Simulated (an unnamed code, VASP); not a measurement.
## La2O3: VASP beside the unnamed code

```xyz
5
Lattice="3.9793 0.0000 0.0000 -1.9897 3.4462 0.0000 0.0000 0.0000 6.2501" Properties=species:S:1:pos:R:3 pbc="T T T"
La    0.0000    2.2975    1.5462
La    1.9897    1.1487    4.7039
O     0.0000    0.0000    0.0000
O     0.0000    2.2975    4.0331
O     1.9897    1.1487    2.2170
```

Alike in both runs: task single point; functional PBE; k mesh 6 × 6 × 4; no spin polarisation.

|  | VASP | unnamed code |
| --- | --- | --- |
| version | VASP 6.6.1 | unnamed code |
| potentials or method | VASP PAW PBE potentials, release 64 (La, O) | plane waves, PAW |
| plane-wave cutoff (eV) | 520 | 420 |
| occupations | gaussian, width 0.01 eV | fixed |
| valence electrons in the cell | 40 | 40 |

The unnamed code gave:

| Quantity | Value |
| --- | --- |
| gap on the k mesh at the Fermi level (eV) | 3.79 |
| pressure (GPa) | -3.6 |
| traceless stress, the component that is largest in VASP (GPa) | 0.59 |
| rms of the force components (eV/Å) | 0.077 |

Task: What did VASP give for the same quantities?

Result: gap on the k mesh at the Fermi level (eV): 3.80; pressure (GPa): -3.8; traceless stress, the component that is largest in VASP (GPa): 0.63; rms of the force components (eV/Å): 0.081.

Atom by atom the forces differ by 0.005 eV/Å (rms over components).

Spin-orbit coupling is off throughout.

Run times:

|  | VASP | unnamed code |
| --- | --- | --- |
| wall time | not given | 1.6 s |
| run on | 1 core | 2 threads |
| processor | Intel Xeon Platinum 8488C (Sapphire Rapids) | Arm Neoverse V2 |
| launch command | `mpirun -np 1 vasp_std > vasp.out` | `dft run input.yaml --threads 2 --pin off --max-ram 3686MiB --backend cpu --events-out ev --progress --plain --runs-dir out` |

Each time is that of a single run on a shared host, so it is rough. A run may also have computed things that aren't shown. The unnamed code was a development build. These times show the scale of the cost.
